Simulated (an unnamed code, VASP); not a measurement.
One calculation of ZnO, two programs

```
Zn O
1.0
     3.24940    0.00000    0.00000
    -1.62470    2.81406    0.00000
     0.00000    0.00000    5.20380
Zn O
2 2
Cartesian
  0.0000 1.8760 0.0000
  1.6247 0.9380 2.6019
  0.0000 1.8760 1.9931
  1.6247 0.9380 4.5950
```

Alike in both runs: task single point; functional PBE; k mesh 7 × 7 × 4; occupations fermi-dirac, width 0.05 eV; no spin polarisation.

|  | VASP | unnamed code |
| --- | --- | --- |
| version | VASP 6.6.1 | unnamed code |
| potentials or method | VASP PAW PBE potentials, release 64 (Zn, O_h) | PAW, plane waves, scalar-relativistic |
| plane-wave cutoff (eV) | 1340 | 420 |
| valence electrons in the cell | 36 | 36 |

```tsv
	VASP	unnamed code	unnamed code less VASP
pressure (GPa)	5.8	4.9	-0.90
traceless stress, the component that is largest in VASP (GPa)	-0.13	-0.08	+0.049
rms of the force components (eV/Å)	0.036	0.034	-0.0016
```

Atom by atom the forces differ by 0.002 eV/Å (rms over components). The functional is the same, so the differences come from potentials, cutoffs and numerics.

How long it took:

|  | VASP | unnamed code |
| --- | --- | --- |
| wall time | not given | 8.5 s |
| run on | 1 core | 2 threads |
| processor | AMD EPYC 9R45 (Zen 5) | Intel Xeon Platinum 8259CL (Skylake/Cascade Lake) |
| launch command | `mpirun -np 1 vasp_std > vasp.out` | `dft run input.yaml --threads 2 --pin off --max-ram 5120MiB --backend cpu --events-out ev --progress --plain --runs-dir out` |

Each time is that of a single run on a host shared with other jobs, which can slow it. A time includes anything else that the run computed. The unnamed code was a development build.
